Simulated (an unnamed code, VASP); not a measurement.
## WS2: VASP beside the unnamed code

```
W S
1.0
     3.04091    0.00000    0.00000
    -1.52046    2.63351    0.00000
     0.00000    0.00000   11.81903
W S
2 4
Direct
  0.33333 0.66667 0.25000
  0.66667 0.33333 0.75000
  0.33333 0.66667 0.64201
  0.66667 0.33333 0.14201
  0.33333 0.66667 0.85799
  0.66667 0.33333 0.35799
```

Alike in both runs: task single point; functional LDA; k mesh 12 × 12 × 4; occupations gaussian, width 0.05 eV; no spin polarisation.

|  | VASP | unnamed code |
| --- | --- | --- |
| version | VASP 6.6.1 | unnamed code |
| potentials or method | VASP PAW LDA potentials, release 64 (W_sv, S), cutoff 520 eV | scalar-relativistic, plane waves, PAW |
| valence electrons in the cell | 52 | 52 |

|  | VASP | unnamed code | unnamed code less VASP |
| --- | --- | --- | --- |
| gap on the k mesh at the Fermi level (eV) | none | none | - |
| rms of the force components (eV/Å) | 4.717 | 4.700 | -0.0175 |

LDA's correlation is that of Perdew and Zunger in VASP and of Perdew and Wang (1992) in the unnamed code. Atom by atom the forces differ by 0.018 eV/Å (rms over components). A gap of «none» marks a metal or a gap that the smearing closes.

Spin-orbit coupling is off throughout.

Time and hardware:

- unnamed code: 7 s of wall time on 2 threads of an Arm Neoverse V1, started by `dft run input.yaml --threads 2 --pin off --max-ram 4096MiB --backend cpu --events-out ev --progress --plain --runs-dir out`.

Each time is that of a single run on a shared host, so it is rough. A time includes anything else that the run computed. The unnamed code was a development build. These times show the scale of the cost.
